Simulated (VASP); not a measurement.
Ti7SiO15 (a cell with a defect), 23 atoms in the cell. The cell holds a defect, 23 atoms: a = 6.567 Å, b = 6.567 Å, c = 5.927 Å, α = 90.00°, β = 90.00°, γ = 90.00°. 

| Item | Value |
| --- | --- |
| Program | VASP 6.6.1 |
| Task | single point |
| Functional | PBE |
| Potentials or basis | VASP PAW PBE potentials, release 64 (Ti_sv, Si, O_h) |
| Cutoff | 1000 eV |
| k mesh | 1 × 1 × 1 |
| Occupations | fermi-dirac, width 0.01 eV |
| Spin | no spin polarisation |
| Dipole correction | no |
| Further INCAR settings | LREAL = Auto; ALGO = Normal; EDIFF = 1e-06; NBANDS = 106 |

Potentials or basis: VASP PAW PBE potentials, release 64 (Ti_sv, Si, O_h).

Run with:

```console
$ cat potpaw_PBE.64/Ti_sv/POTCAR potpaw_PBE.64/Si/POTCAR potpaw_PBE.64/O_h/POTCAR > POTCAR
$ mpirun -np 1 vasp_gam > vasp.out
```

Hardware: 1 thread of Intel(R) Xeon(R) Platinum 8559C (Emerald Rapids), on a shared host.

Task: How long does it take, and how much memory?

Result: Wall time 2.3 min on 1 thread of Intel(R) Xeon(R) Platinum 8559C (Emerald Rapids), on a shared host, peak memory 0.61 GiB. Counts: scf iterations 20, k points 1.
